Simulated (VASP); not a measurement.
# BAs in VASP: further runs, part 2 of 2

VASP 6.6.1. Earlier steps stand in the parts before.

### Step 3. Single point, PBE

INCAR

```
  ALGO = Normal
  EDIFF = 1E-6
  ENCUT = 520
  GGA = PE
  ISIF = 2
  ISMEAR = -1
  LASPH = T
  LCHARG = F
  LREAL = Auto
  LWAVE = F
  NBANDS = 46
  NELM = 80
  PREC = Accurate
  SIGMA = 0.02
```

KPOINTS

```
Automatic mesh
0
Gamma
  2 2 2
  0.5 0.5 0.5
```

POSCAR

```
BAs
1.0
    4.6717450000      0.0000000000      4.6717450000
    4.6717450000      4.6717450000      0.0000000000
    0.0000000000      4.6717450000      4.6717450000
B As
8 8
Direct
   -0.0112394833      0.0064920067      0.0050443678
   -0.0100301921      0.5137492522      0.0044305714
    0.4863915946      0.0072999489     -0.0023641059
    0.4906784296      0.5012267365     -0.0000189437
   -0.0215505127      0.0116118281      0.5050390165
   -0.0110049885      0.5071455099      0.5118463229
    0.4839720490      0.0130064890      0.4831879737
    0.4931945130      0.4991124302      0.5041775611
    0.3636786682      0.3737935183      0.3788098451
    0.3564390822      0.8770616761      0.3742992180
    0.8608724363      0.3866614081      0.3871143438
    0.8654756413      0.8816421915      0.3731043753
    0.3614514491      0.3789055267      0.8759003327
    0.3713310551      0.8815031642      0.8690844642
    0.8681130926      0.3717979042      0.8872676056
    0.8626215686      0.8839940964      0.8809102380
```

Potentials or basis: VASP PAW PBE potentials, release 64 (B, As).

The run is started by

```console
$ cat potpaw_PBE.64/B/POTCAR potpaw_PBE.64/As/POTCAR > POTCAR
$ mpirun -np 1 vasp_std > vasp.out
```

OUTCAR:

```text
EDIFF = 1E-6
   ENCUT = 520
   GGA = PE
   ISIF = 2
   ISMEAR = -1
   LASPH = T
   LREAL = Auto
   NELM = 80
   PREC = Accurate

 ion  position               nearest neighbor table
   1  0.989  0.006  0.005-  15 1.97  12 1.99  16 2.01  14 2.06
   2  0.990  0.514  0.004-  16 2.00  13 2.01  15 2.06  11 2.06
   3  0.486  0.007  0.998-  14 1.99  13 2.00  16 2.03  10 2.03
   4  0.491  0.501  1.000-  13 2.03  15 2.04   9 2.04  14 2.05
   5  0.978  0.012  0.505-  12 2.02  11 2.02  16 2.03  10 2.04
   6  0.989  0.507  0.512-  11 2.01  12 2.02   9 2.02  15 2.03
[... 8 lines left out ...]
  15  0.868  0.372  0.887-   1 1.97   6 2.03   4 2.04   2 2.06
  16  0.863  0.884  0.881-   2 2.00   1 2.01   5 2.03   3 2.03

  LATTYP: Found a face centered cubic cell.
 ALAT       =     9.3434900000

  Lattice vectors:

 A1 = (   4.6717450000,   0.0000000000,   4.6717450000)
 A2 = (   4.6717450000,   4.6717450000,   0.0000000000)
 A3 = (   0.0000000000,   4.6717450000,   4.6717450000)

Analysis of symmetry for initial positions (statically):
[... 197 lines left out ...]
 Fermi energy:         7.0120909466

 k-point     1 :       0.2500    0.2500    0.2500
  band No.  band energies     occupation
      1      -8.8805      2.00000
      2      -6.8928      2.00000
      3      -5.9942      2.00000
      4      -5.9377      2.00000
      5      -5.8888      2.00000
      6      -5.0809      2.00000
[... 741 lines left out ...]
     43      12.1104      0.00000
     44      12.1361      0.00000
 [bands above 44 left out]

------------------------ aborting loop because EDIFF is reached ----------------------------------------

  FORCE on cell =-STRESS in cart. coord.  units (eV):
  Direction    XX          YY          ZZ          XY          YZ          ZX
  --------------------------------------------------------------------------------------
  -------------------------------------------------------------------------------------
  Total       18.8811940     18.7927199     18.6609341      1.2589434     -0.7695754     -0.6172092
  in kB      148.3449109    147.6497918    146.6143834      9.8912093     -6.0463649     -4.8492616
  external PRESSURE =     147.5363621 kB  Pullay stress =       0.0000000 kB

 VOLUME and BASIS-vectors are now :
 -----------------------------------------------------------------------------
  energy-cutoff  :      520.00
  volume of cell :      203.92
      direct lattice vectors                 reciprocal lattice vectors
     4.671745000  0.000000000  4.671745000     0.107026389 -0.107026389  0.107026389
     4.671745000  4.671745000  0.000000000     0.107026389  0.107026389 -0.107026389
     0.000000000  4.671745000  4.671745000    -0.107026389  0.107026389  0.107026389

 POSITION                                       TOTAL-FORCE (eV/Angst)
 -----------------------------------------------------------------------------------
      4.64957      0.05389      4.64280         0.324069     -0.893282      0.507856
      7.02499      2.42080      4.64558        -0.941656     -0.131296      0.134186
      2.30640      4.69480      6.93300        -0.082974      0.061545      0.450079
      4.63393      7.01326      6.96398         0.200325      0.305001      0.067502
      4.62531      2.41366      6.93048         0.206967     -0.205185      0.274862
      6.98959      4.76047      7.01155        -0.099364     -0.159680     -0.009327
[... 8 lines left out ...]
      5.79255      5.88203      8.20069         0.672571      0.906499     -0.721672
      8.15974      8.24518      8.14534        -0.009135     -0.140035     -0.463996
 -----------------------------------------------------------------------------------
    total drift:                               -0.002372     -0.002787      0.003783

  FREE ENERGIE OF THE ION-ELECTRON SYSTEM (eV)
  ---------------------------------------------------
  free  energy   TOTEN  =       -90.2065887061 eV

  energy  without entropy=      -90.2065887061  energy(sigma->0) =      -90.20658871
```

OSZICAR:

```text
N       E                     dE             d eps       ncg     rms          rms(c)
DAV:   1     0.227773595642E+03    0.22777E+03   -0.27748E+04  1472   0.124E+03
DAV:   2    -0.777203422455E+02   -0.30549E+03   -0.28666E+03  1826   0.207E+02
DAV:   3    -0.961367094616E+02   -0.18416E+02   -0.18203E+02  1904   0.500E+01
DAV:   4    -0.964132474573E+02   -0.27654E+00   -0.27535E+00  1872   0.617E+00
DAV:   5    -0.964192761164E+02   -0.60287E-02   -0.60216E-02  1844   0.776E-01    0.154E+01
DAV:   6    -0.908643067423E+02    0.55550E+01   -0.11404E+01  1730   0.108E+01    0.769E+00
DAV:   7    -0.902677426750E+02    0.59656E+00   -0.20805E+00  1952   0.461E+00    0.275E+00
DAV:   8    -0.902029209135E+02    0.64822E-01   -0.16129E-01  1798   0.150E+00    0.508E-01
DAV:   9    -0.902052826302E+02   -0.23617E-02   -0.10548E-02  1848   0.395E-01    0.180E-01
DAV:  10    -0.902064537849E+02   -0.11712E-02   -0.21924E-03  1830   0.164E-01    0.486E-02
DAV:  11    -0.902065917667E+02   -0.13798E-03   -0.24432E-04  1840   0.672E-02    0.358E-02
DAV:  12    -0.902065895336E+02    0.22331E-05   -0.93856E-06  1912   0.130E-02    0.124E-02
DAV:  13    -0.902065887061E+02    0.82754E-06   -0.34713E-06  1584   0.680E-03
   1 F= -.90206589E+02 E0= -.90206589E+02  d E =-.195092E-11
```

stdout:

```text
POSCAR found type information on POSCAR B As
 POSCAR found :  2 types and      16 ions
 scaLAPACK will be used
 LDA part: xc-table for (Slater+PW92), standard interpolation
 POSCAR, INCAR and KPOINTS ok, starting setup
 FFT: planning ... GRIDC
 FFT: planning ... GRID_SOFT
 FFT: planning ... GRID
 WAVECAR not read
 entering main loop
```

It took 8.5 min on 1 thread of Intel Xeon 8259CL, shared host; peak memory 0.39 GiB.

What came out:

```yaml
Free_energy: -90.2066 eV
Pressure: 14.8 GPa
Largest_force: 1.765 eV/Å
Band_gap_on_the_k_mesh: 1.85 eV
```

Forces in eV/Å, atoms in the order of the input:
```
B    0.324 -0.893  0.508
B   -0.942 -0.131  0.134
B   -0.083  0.062  0.450
B    0.200  0.305  0.068
B    0.207 -0.205  0.275
B   -0.099 -0.160 -0.009
B   -0.723 -0.199  1.598
B   -0.225  0.188 -0.782
As   1.061  0.509 -0.629
As   0.091  0.098 -0.015
As   0.322 -0.909 -0.148
As  -0.552  0.742  0.037
As   0.360  0.375  0.310
As  -0.603 -0.547 -0.609
As   0.673  0.906 -0.722
As  -0.009 -0.140 -0.464
```

Levels at points of the mesh, in eV from the valence-band top:
```
           k point  band 29  band 30  band 31  band 32  band 33  band 34  band 35  band 36
(0.25, 0.25, 0.25)    -1.44    -1.29    -0.18     0.00     1.87     1.88     2.00     3.24
```

Caveat: the k points lie up to 0.58 Å⁻¹ apart; the atoms stand as in a frame of molecular dynamics; a shifted mesh leaves out Γ, where band edges can lie; forces of over 1 eV/Å act on the atoms, so gaps and moduli don't describe the material at rest. A k mesh can miss the band edges.

### Step 4. Single point, PBE

INCAR

```
PREC = Accurate
ENCUT = 520
EDIFF = 1E-6
ISMEAR = -1
SIGMA = 0.02
LREAL = Auto
LASPH = T
NELM = 80
ALGO = Normal
ISIF = 2
LWAVE = F
LCHARG = F
GGA = PE
NBANDS = 46
```

KPOINTS is that of step 3.

POSCAR

```
BAs
1.0
    4.6746960000      0.0000000000      4.6746960000
    4.6746960000      4.6746960000      0.0000000000
    0.0000000000      4.6746960000      4.6746960000
B As
8 8
Direct
   -0.0130837385      0.0095519580      0.0035984158
   -0.0041496816      0.5091352464     -0.0032724053
    0.4878191010      0.0014858720      0.0053055856
    0.4917344358      0.5080484378      0.0043735464
   -0.0070287993      0.0082288773      0.4998989239
   -0.0022470980      0.4987454799      0.4985811912
    0.4915379524      0.0166302793      0.4941856112
    0.4918840712      0.4979659640      0.5176363340
    0.3672670907      0.3841330003      0.3775090402
    0.3649057607      0.8793764343      0.3840941743
    0.8625816524      0.3828706722      0.3742162057
    0.8737913653      0.8782502648      0.3798629900
    0.3693064747      0.3753447283      0.8929018058
    0.3660146029      0.8815182848      0.8705922267
    0.8665779550      0.3788534057      0.8791620888
    0.8620313492      0.8783419285      0.8753321072
```

The run is started by

```console
$ cat potpaw_PBE.64/B/POTCAR potpaw_PBE.64/As/POTCAR > POTCAR
$ mpirun -np 1 vasp_std > vasp.out
```

Run time: 8.8 min. Hardware: 1 thread of Intel Xeon 8259CL, shared host; peak memory 0.39 GiB.

The run converged. Its results:

| Quantity | Value |
| --- | --- |
| Free energy | -90.3041 eV |
| Pressure | 14.3 GPa |
| Largest force | 1.131 eV/Å |
| Band gap on the k mesh | 1.88 eV |

Forces in eV/Å, atoms in the order of the input:
```
B   -0.406 -0.700  0.225
B   -0.649 -0.019  0.150
B   -0.186  0.054  0.207
B    0.360  0.141  0.282
B   -0.091  0.252  0.154
B   -0.208  0.798 -0.246
B   -0.335 -0.530  0.845
B    0.187  0.189 -0.687
As   0.271  0.328  0.276
As   0.146 -0.586  0.087
As   0.336 -0.042  0.410
As  -0.553 -0.350 -0.834
As  -0.268 -0.733 -0.819
As   0.090  0.643 -0.144
As   0.565 -0.179 -0.215
As   0.739  0.734  0.311
```

Stress tensor (GPa, compression positive):
```
14.34  0.44  0.12
 0.44 14.31 -0.60
 0.12 -0.60 14.26
```

Levels at points of the mesh, in eV from the valence-band top:
```
           k point  band 29  band 30  band 31  band 32  band 33  band 34  band 35  band 36
(0.25, 0.25, 0.25)    -1.38    -1.28    -0.12    -0.01     1.91     1.95     2.04     3.31
```

Caveat: the k points lie up to 0.58 Å⁻¹ apart; the atoms stand as in a frame of molecular dynamics; a shifted mesh leaves out Γ, where band edges can lie; forces of over 1 eV/Å act on the atoms, so gaps and moduli don't describe the material at rest. A k mesh can miss the band edges.

### Step 5. Overview

| cell | smearing | gap on the mesh (eV) | pressure (GPa) | largest force (eV/Å) |
| --- | --- | --- | --- | --- |
| a = 6.756 Å, angles 60.0°, 16 atoms, atomic positions A | gaussian 0.1 eV | 2.07 | 3.3 | - |
| a = 6.607 Å, angles 60.0°, 16 atoms, atomic positions B | fermi-dirac 0.02 eV | 1.85 | 14.8 | 1.76 |
| a = 6.611 Å, angles 60.0°, 16 atoms, atomic positions C | fermi-dirac 0.02 eV | 1.88 | 14.3 | 1.13 |

Alike in all rows: task single point; level PBE; potentials or basis VASP PAW PBE potentials, release 64 (B, As); no spin polarisation; k mesh 2 × 2 × 2, shifted; cutoff (eV) 520.

Caveats: all runs use coarse meshes; a shifted mesh leaves out Γ, where band edges can lie; the atoms stand as in a frame of molecular dynamics (at least some runs); forces of over 1 eV/Å act on the atoms, so gaps and moduli don't describe the material at rest (at least some runs).

Total energies depend on the potentials used, so only differences within one code and one set of settings carry meaning.
